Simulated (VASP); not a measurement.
Set up this calculation in VASP 6.6.1, as the native input.

| Item | Value |
| --- | --- |
| Task | single point |
| Functional | PBE |
| Potentials or basis | VASP PAW PBE potentials, release 64 (Zn, O) |
| Cutoff | 520 eV |
| k mesh | 9 × 9 × 1 |
| Occupations | gaussian, width 0.02 eV |
| Spin | no spin polarisation |
| Dipole correction | yes |
| Further INCAR settings | ALGO = Normal; EDIFF = 1e-06; NBANDS = 16; NELMDL = -8 |

The structure of ZnO lies in POSCAR:

```
ZnO
1.0
    3.3670000000      0.0000000000      0.0000000000
   -1.6835000000      2.9159075345      0.0000000000
    0.0000000000      0.0000000000     28.0000000000
Zn O
1 1
Direct
    0.3333333333      0.6666666667      0.5101964286
    0.6666666667      0.3333333333      0.4898035714
```

The input as run:

INCAR

```
ALGO = Normal
DIPOL = 0.5 0.5 0.500
EDIFF = 1E-6
ENCUT = 520
GGA = PE
GGA_COMPAT = F
IDIPOL = 3
ISIF = 2
ISMEAR = 0
LASPH = T
LCHARG = F
LDIPOL = T
LREAL = F
LWAVE = F
NBANDS = 16
NELM = 120
NELMDL = -8
PREC = Accurate
SIGMA = 0.02
```

KPOINTS

```
k-points
0
Gamma
  9 9 1
```

Potentials or basis: VASP PAW PBE potentials, release 64 (Zn, O).

Launch:

```bash
$ cat potpaw_PBE.64/Zn/POTCAR potpaw_PBE.64/O/POTCAR > POTCAR
$ mpirun -np 1 vasp_std > vasp.out
```

Results of the run:

```json
{"Largest force": "2.175 eV/Å", "Band gap on the k mesh": "1.34 eV"}
```

Wall time 100 s on 1 thread of Intel(R) Xeon(R) Processor (Emerald Rapids), on a shared host, peak memory 0.4 GiB.
